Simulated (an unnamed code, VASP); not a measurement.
## Two plane-wave programs on NbTe3Os2

```
Nb Te Os
1.0
     4.64579    0.00000    0.00000
    -2.32289    4.02337    0.00000
     0.00000    0.00000    6.47077
Nb Te Os
1 3 2
Direct
  0.00000 0.00000 0.50000
  0.66667 0.33333 0.67769
  0.00000 0.00000 0.00000
  0.33333 0.66667 0.32231
  0.33333 0.66667 0.73587
  0.66667 0.33333 0.26413
```

Alike in both runs: functional PBE; k mesh 12 × 12 × 6; occupations gaussian, width 0.1 eV; no spin polarisation.

The unnamed code relaxed the structure, and its values are those at the end. VASP's run is a single point on that final structure, the one shown.

|  | VASP | unnamed code |
| --- | --- | --- |
| version | VASP 6.6.1 | unnamed code |
| potentials or method | VASP PAW PBE potentials, release 64 (Nb_sv, Te, Os) | scalar-relativistic, plane waves, PAW |
| plane-wave cutoff (eV) | 520 | 420 |
| valence electrons in the cell | 47 | 93 |

```csv
,VASP,unnamed code,unnamed code less VASP
gap on the k mesh at the Fermi level (eV),none,none,-
pressure (GPa),-0.1,0.0,+0.12
rms of the force components (eV/Å),0.005,0.002,-0.0024
```

A gap of «none» marks a metal or a gap that the smearing closes. VASP's potentials hold 47 valence electrons a cell and the unnamed code's 93, so a difference there can come from the potentials and not from the codes.

Neither program's run includes spin-orbit coupling.

Time and hardware:

- unnamed code: 160 s of wall time on 1 thread of an Arm Neoverse V2, started by `dft run input.yaml --threads 1 --pin off --max-ram 2560MiB --backend cpu --events-out ev --progress --plain --runs-dir out`.

Each time is that of a single run on a shared host, so it is rough. The unnamed code's time covers its whole relaxation, of 4 steps. The unnamed code was a development build.
